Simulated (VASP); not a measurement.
# CoSi2 (Fm-3m) in VASP: further runs

CoSi2 is run at these levels: PBE; tasks: single point.

All numbers are computed with VASP 6.6.1; they aren't measurements. Logs are shortened: lines on timing, memory, paths and dates and some standing lists are left out, and cuts for length are marked.

**1. The cell of the first run**

The structure is cubic, space group Fm-3m (No. 225). Conventional cell: a = 5.306 Å, b = 5.306 Å, c = 5.306 Å, α = 90.00°, β = 90.00°, γ = 90.00°. Co (site symmetry m-3m) has 8 Si at 2.30 Å within 3.0 Å. Within 3.0 Å of Si (site symmetry -43m) lie 4 Co at 2.30 Å and 6 Si at 2.65 Å.

**2. Single point, PBE (12.45 Å³/atom)**

INCAR reads:

```
PREC     = Accurate       # precision mode
ENCUT    = 520            # plane-wave cutoff, eV
EDIFF    = 1E-6           # SCF threshold, eV
ISMEAR   = 0              # smearing method
SIGMA    = 0.1            # smearing width, eV
LREAL    = F              # projectors in reciprocal space
LASPH    = T              # aspherical terms in the spheres
NELM     = 60             # most SCF steps
ALGO     = Normal         # electronic algorithm
ISIF     = 2              # what is computed and relaxed
LWAVE    = F              # write WAVECAR
LCHARG   = T              # write CHGCAR
GGA      = PE             # functional
LELF     = T              # ELF
LVHAR    = T            
NBANDS   = 16             # bands
```

KPOINTS reads:

```
regular mesh
0
Gamma
  14 14 14
```

POSCAR reads:

```
CoSi2
1.0
    0.0000000000      2.6528501648      2.6528501648
    2.6528501648      0.0000000000      2.6528501648
    2.6528501648      2.6528501648      0.0000000000
Co Si
1 2
Direct
    0.0000000000      0.0000000000      0.0000000000
    0.2500000000      0.2500000000      0.2500000000
    0.7500000000      0.7500000000      0.7500000000
```

Potentials or basis: VASP PAW PBE potentials, release 64 (Co, Si).

Command:

```
$ cat potpaw_PBE.64/Co/POTCAR potpaw_PBE.64/Si/POTCAR > POTCAR
$ mpirun -np 1 vasp_std > vasp.out
```

OUTCAR:

```text
PREC = Accurate
   ENCUT = 520
   EDIFF = 1E-6
   ISMEAR = 0
   LREAL = F
   LASPH = T
   NELM = 60
   ISIF = 2
   GGA = PE

 ion  position               nearest neighbor table
   1  0.000  0.000  0.000-   3 2.30   3 2.30   3 2.30   2 2.30   2 2.30   2 2.30   3 2.30   2 2.30

   2  0.250  0.250  0.250-   1 2.30   1 2.30   1 2.30   1 2.30   3 2.65   3 2.65   3 2.65   3 2.65
                             3 2.65   3 2.65
   3  0.750  0.750  0.750-   1 2.30   1 2.30   1 2.30   1 2.30   2 2.65   2 2.65   2 2.65   2 2.65
                             2 2.65   2 2.65

  LATTYP: Found a face centered cubic cell.
 ALAT       =     5.3057003296

  Lattice vectors:

 A1 = (   0.0000000000,   2.6528501648,   2.6528501648)
 A2 = (   2.6528501648,   0.0000000000,   2.6528501648)
 A3 = (   2.6528501648,   2.6528501648,   0.0000000000)

Analysis of symmetry for initial positions (statically):
=====================================================================
 Subroutine PRICEL returns:
 Original cell was already a primitive cell.

 Routine SETGRP: Setting up the symmetry group for a
 face centered cubic supercell.

 Subroutine GETGRP returns: Found 48 space group operations
 (whereof 48 operations were pure point group operations)
 out of a pool of 48 trial point group operations.

The static configuration has the point symmetry O_h .

Analysis of symmetry for dynamics (positions and initial velocities):
=====================================================================
 Subroutine PRICEL returns:
 Original cell was already a primitive cell.

 Routine SETGRP: Setting up the symmetry group for a
 face centered cubic supercell.

 Subroutine GETGRP returns: Found 48 space group operations
 (whereof 48 operations were pure point group operations)
 out of a pool of 48 trial point group operations.

The dynamic configuration has the point symmetry O_h .

 Subroutine INISYM returns: Found 48 space group operations
 (whereof 48 operations are pure point group operations),
 and found     1 'primitive' translations

----------------------------------------------------------------------------------------

                                     Primitive cell

  volume of cell :      37.3395

  direct lattice vectors                    reciprocal lattice vectors
     0.000000000  2.652850165  2.652850165    -0.188476532  0.188476532  0.188476532
     2.652850165  0.000000000  2.652850165     0.188476532 -0.188476532  0.188476532
     2.652850165  2.652850165  0.000000000     0.188476532  0.188476532 -0.188476532

  length of vectors
     3.751696682  3.751696682  3.751696682     0.326450930  0.326450930  0.326450930

  position of ions in fractional coordinates (direct lattice)
     0.000000000  0.000000000  0.000000000
     0.250000000  0.250000000  0.250000000
     0.750000000  0.750000000  0.750000000

  ion indices of the primitive-cell ions
   primitive index   ion index
                 1           1
                 2           2
                 3           3

----------------------------------------------------------------------------------------

 KPOINTS: regular mesh

Automatic generation of k-mesh.
 Grid dimensions read from file:
 generate k-points for:   14   14   14

 Generating k-lattice:

  Cartesian coordinates                     Fractional coordinates (reciprocal lattice)
    -0.013462609  0.013462609  0.013462609     0.071428571  0.000000000  0.000000000
     0.013462609 -0.013462609  0.013462609     0.000000000  0.071428571  0.000000000
     0.013462609  0.013462609 -0.013462609     0.000000000  0.000000000  0.071428571

  Length of vectors
     0.023317924  0.023317924  0.023317924

  Shift w.r.t. Gamma in fractional coordinates (k-lattice)
     0.000000000  0.000000000  0.000000000

 Subroutine IBZKPT returns following result:
 ===========================================

 Found    104 irreducible k-points:

 Following reciprocal coordinates:
            Coordinates               Weight
  0.000000  0.000000  0.000000      1.000000
  0.071429  0.000000  0.000000      8.000000
  0.142857  0.000000  0.000000      8.000000
  0.214286  0.000000  0.000000      8.000000
  0.285714  0.000000  0.000000      8.000000
  0.357143  0.000000  0.000000      8.000000
[... 16 lines left out ...]
  0.214286  0.142857  0.000000     24.000000
  0.285714  0.142857  0.000000     24.000000
 [... further k-points ...]
   k-points           NKPTS =    104   k-points in BZ     NKDIM =    104   number of bands    NBANDS=     16
   number of dos      NEDOS =    301   number of ions     NIONS =      3
   total plane-waves  NPLWV =  21952
   dimension x,y,z NGX =    28 NGY =   28 NGZ =   28
   dimension x,y,z NGXF=    56 NGYF=   56 NGZF=   56
   ions per type =               1   2
   NGX,Y,Z   is equivalent  to a cutoff of  12.41, 12.41, 12.41 a.u.
   NGXF,Y,Z  is equivalent  to a cutoff of  24.81, 24.81, 24.81 a.u.
 SYSTEM =  unknown system
   PREC   = accura    normal or accurate (medium, high low for compatibility)
   ISTART =      0    job   : 0-new  1-cont  2-samecut
   ICHARG =      2    charge: 1-file 2-atom 10-const
   ISPIN  =      1    spin polarized calculation?
   LNONCOLLINEAR =      F non collinear calculations
   LSORBIT =      F    spin-orbit coupling
   LASPH  =      T    aspherical Exc in radial PAW
   ENCUT  =  520.0 eV  38.22 Ry    6.18 a.u.   6.98  6.98  6.98*2*pi/ulx,y,z
   NELM   =     60;   NELMIN=  2; NELMDL= -5     # of ELM steps
   EDIFF  = 0.1E-05   stopping-criterion for ELM
   LREAL  =      F    real-space projection
   EDIFFG = 0.1E-04   stopping-criterion for IOM
   NSW    =      0    number of steps for IOM
   IBRION =     -1    ionic relax: 0-MD 1-quasi-New 2-CG
   NFREE  =      0    steps in history (QN), initial steepest desc. (CG)
   ISIF   =      2    stress and relaxation
   ISYM   =      2    0-nonsym 1-usesym 2-fastsym
   POTIM  = 0.5000    time-step for ionic-motion
   TEBEG  =    0.0;   TEEND  =   0.0 temperature during run
   PSTRESS=    0.0 pullay stress
   NELECT =      17.0000    total number of electrons
   NUPDOWN=      -1.0000    fix difference up-down
   EMIN   =  10.00;   EMAX   =-10.00  energy-range for DOS
   EFERMI =   0.00;   METHOD = LEGACY
   ISMEAR =     0;   SIGMA  =   0.10  broadening in eV -4-tet -1-fermi 0-gaus
   EFERMI_NEDOS =   21; number of points for ismear=-14 and -15
   IALGO  =     38    algorithm
   IMIX   =      4    mixing-type and parameters
     AMIX     =   0.40;   BMIX     =  1.00
     AMIX_MAG =   1.60;   BMIX_MAG =  1.00
  volume/ion in A,a.u.               =      12.45        83.99
  Fermi-wavevector in a.u.,A,eV,Ry     =   1.259414  2.379947 21.580512  1.586123
  Thomas-Fermi vector in A             =   2.392975
   LORBIT       =      0    0 simple, 1 ext, 2 COOP (PROOUT), +10 PAW based schemes
   GGA     = PE    functional components
   LHFCALC =     F    Hartree Fock is set to
   AEXX    =    0.0000 exact exchange contribution
   IVDW    =     0    specifies the selected vdW correction
   LEPSILON=     F    determine dielectric tensor
   LRPA    =     F    only Hartree local field effects (RPA)
 non-spin polarized calculation
 Gauss-broadening in eV      SIGMA  =   0.10
  energy-cutoff  :      520.00
  volume of cell :       37.34
 maximum number of plane-waves:      1020
   NGX = 13   NGY = 13   NGZ = 13

 number of electron      17.0000006 magnetization

 Free energy of the ion-electron system (eV)
  ---------------------------------------------------
  ext. energy  EPLUGINS =         0.00000000
  ---------------------------------------------------
  free energy    TOTEN  =       -19.27797770 eV

  energy without entropy =      -19.27292005  energy(sigma->0) =      -19.27544887

 E-fermi :  10.4922     XC(G=0): -11.8771

 val. band max:       10.4920307592   @ k =   0.4286   0.2143   0.0714
 cond. band min:      10.5024615017   @ k =   0.3571   0.0714   0.0000
 fundamental gap:      0.0104307425
 Fermi energy:        10.4921538779

 k-point     1 :       0.0000    0.0000    0.0000
  band No.  band energies     occupation
      1      -2.8665      2.00000
      2       6.2733      2.00000
      3       6.2733      2.00000
      4       6.2733      2.00000
      5       8.4770      2.00000
      6       8.4770      2.00000
[... 8 lines left out ...]
     15      16.2708      0.00000
     16      16.2708      0.00000

 k-point     2 :       0.0714    0.0000    0.0000
  band No.  band energies     occupation
      1      -2.7873      2.00000
      2       6.0857      2.00000
      3       6.3018      2.00000
      4       6.3018      2.00000
      5       8.4524      2.00000
      6       8.4524      2.00000
[... 8 lines left out ...]
     15      15.9767      0.00000
     16      16.1240      0.00000

 k-point     3 :       0.1429    0.0000    0.0000
  band No.  band energies     occupation
      1      -2.5508      2.00000
      2       5.5678      2.00000
      3       6.3819      2.00000
      4       6.3819      2.00000
      5       8.3936      2.00000
      6       8.3936      2.00000
[... 8 lines left out ...]
     15      15.8758      0.00000
     16      16.5510      0.00000

 k-point     4 :       0.2143    0.0000    0.0000
  band No.  band energies     occupation
      1      -2.1602      2.00000
      2       4.8051      2.00000
      3       6.4966      2.00000
      4       6.4966      2.00000
      5       8.3406      2.00000
      6       8.3406      2.00000
[... 8 lines left out ...]
     15      16.7026      0.00000
     16      17.6395      0.00000

 k-point     5 :       0.2857    0.0000    0.0000
  band No.  band energies     occupation
      1      -1.6220      2.00000
      2       3.8773      2.00000
      3       6.6160      2.00000
      4       6.6160      2.00000
      5       8.3470      2.00000
      6       8.3470      2.00000
[... 8 lines left out ...]
     15      17.7793      0.00000
     16      18.6796      0.00000

 k-point     6 :       0.3571    0.0000    0.0000
  band No.  band energies     occupation
      1      -0.9468      2.00000
      2       2.8624      2.00000
      3       6.7066      2.00000
      4       6.7066      2.00000
      5       8.4559      2.00000
      6       8.4559      2.00000
[... 8 lines left out ...]
     15      18.9772      0.00000
     16      19.7815      0.00000
[... 267 lines left out ...]
 k-point    21 :      -0.0714    0.0714    0.0000
  band No.  band energies     occupation
      1      -2.6557      2.00000
      2       5.8351      2.00000
      3       6.2716      2.00000
      4       6.3827      2.00000
      5       8.3526      2.00000
      6       8.4753      2.00000
[... 8 lines left out ...]
     15      16.1853      0.00000
     16      16.5245      0.00000

 k-point    22 :       0.1429    0.1429    0.0000
  band No.  band energies     occupation
      1      -2.4455      2.00000
      2       5.6594      2.00000
      3       6.2983      2.00000
      4       6.2983      2.00000
      5       8.0627      2.00000
      6       8.5847      2.00000
[... 8 lines left out ...]
     15      17.0214      0.00000
     16      17.0214      0.00000

 k-point    23 :       0.2143    0.1429    0.0000
  band No.  band energies     occupation
      1      -2.1589      2.00000
      2       5.2293      2.00000
      3       6.3381      2.00000
      4       6.3784      2.00000
      5       7.8348      2.00000
      6       8.6241      2.00000
[... 8 lines left out ...]
     15      17.9084      0.00000
     16      18.0410      0.00000

 k-point    24 :       0.2857    0.1429    0.0000
  band No.  band energies     occupation
      1      -1.7212      2.00000
      2       4.5345      2.00000
      3       6.4181      2.00000
      4       6.4917      2.00000
      5       7.6376      2.00000
      6       8.6641      2.00000
[... 8 lines left out ...]
     15      18.9255      0.00000
     16      19.2207      0.00000

 [... further k-points ...]

------------------------ aborting loop because EDIFF is reached ----------------------------------------

  FORCE on cell =-STRESS in cart. coord.  units (eV):
  Direction    XX          YY          ZZ          XY          YZ          ZX
  --------------------------------------------------------------------------------------
  -------------------------------------------------------------------------------------
  Total        1.3301433      1.3301433      1.3301433      0.0000000      0.0000000      0.0000000
  in kB       57.0743340     57.0743340     57.0743340      0.0000000      0.0000000      0.0000000
  external PRESSURE =      57.0743340 kB  Pullay stress =       0.0000000 kB

 VOLUME and BASIS-vectors are now :
 -----------------------------------------------------------------------------
  energy-cutoff  :      520.00
  volume of cell :       37.34
      direct lattice vectors                 reciprocal lattice vectors
     0.000000000  2.652850165  2.652850165    -0.188476532  0.188476532  0.188476532
     2.652850165  0.000000000  2.652850165     0.188476532 -0.188476532  0.188476532
     2.652850165  2.652850165  0.000000000     0.188476532  0.188476532 -0.188476532

 POSITION                                       TOTAL-FORCE (eV/Angst)
 -----------------------------------------------------------------------------------
      0.00000      0.00000      0.00000         0.000000      0.000000     -0.000000
      1.32643      1.32643      1.32643        -0.000000     -0.000000     -0.000000
      3.97928      3.97928      3.97928        -0.000000      0.000000      0.000000
 -----------------------------------------------------------------------------------
    total drift:                               -0.000000     -0.000000      0.000000

  FREE ENERGIE OF THE ION-ELECTRON SYSTEM (eV)
  ---------------------------------------------------
  free  energy   TOTEN  =       -19.2779777042 eV

  energy  without entropy=      -19.2729200456  energy(sigma->0) =      -19.27544887
```

Wall time 31 s (1 thread of Intel Xeon Platinum 8559C (Emerald Rapids), shared host); peak memory 0.19 GiB.

Results:

* Free energy: -19.2780 eV
* Pressure: 5.7 GPa
* Band gap on the k mesh: zero (an odd number of electrons rules out a gap without spin polarisation)

Caveat: the cell stands under pressure; the run has no spin polarisation. Spin polarisation is off, so any magnetic state and its effect on volume and gap are missing.

**3. Single point, PBE**

This run uses another cell than the first one, of 12.83 Å³/atom.

INCAR reads:

```
SYSTEM = CoSi2
ALGO     = Normal         ! electronic algorithm
EDIFF    = 1E-6           ! SCF threshold, eV
ENCUT    = 520            ! plane-wave cutoff, eV
GGA      = PE             ! functional
ISIF     = 2              ! what is computed and relaxed
ISMEAR   = 0              ! smearing method
LASPH    = .True.         ! aspherical terms in the spheres
LCHARG   = .False.        ! write CHGCAR
LREAL    = .False.        ! projectors in reciprocal space
LWAVE    = .False.        ! write WAVECAR
NBANDS   = 16             ! bands
NELM     = 80             ! most SCF steps
PREC     = Accurate       ! precision mode
SIGMA    = 0.1            ! smearing width, eV
```

KPOINTS reads:

```
k-points
0
Gamma
  14 14 14
  0 0 0
```

POSCAR reads:

```
CoSi2
1.0
    0.0000000000      2.6799219342      2.6799219342
    2.6799219342      0.0000000000      2.6799219342
    2.6799219342      2.6799219342      0.0000000000
Co Si
1 2
Direct
    0.0000000000      0.0000000000      0.0000000000
    0.2500000000      0.2500000000      0.2500000000
    0.7500000000      0.7500000000      0.7500000000
```

Potentials or basis: VASP PAW PBE potentials, release 64 (Co, Si).

Command:

```
$ cat potpaw_PBE.64/Co/POTCAR potpaw_PBE.64/Si/POTCAR > POTCAR
$ mpirun -np 1 vasp_std > vasp.out
```

Run time: 46 s. Hardware: 1 thread of Intel Xeon Platinum 8559C (Emerald Rapids), shared host; peak memory 0.19 GiB.

It converged, with:

* Free energy: -19.2974 eV
* Pressure: -0.2 GPa
* Band gap on the k mesh: zero (an odd number of electrons rules out a gap without spin polarisation)

Levels at points of the mesh, in eV from the Fermi level:
```
           k point  band 5  band 6  band 7  band 8  band 9  band 10  band 11  band 12  band 13  band 14
(0.00, 0.00, 0.00)   -1.91   -1.91    0.72    3.39    3.39     3.39     3.44     3.44     3.44     5.65
(0.50, 0.00, 0.00)   -2.18   -1.63   -1.63   -0.48   -0.48     2.67     3.39     3.39     4.32    10.34
(0.50, 0.50, 0.00)   -3.66   -1.96   -1.96   -1.92   -1.34     1.55     2.91     8.54     9.55     9.55
```

Caveat: the run has no spin polarisation.

(Continued in part 2 of 2.)
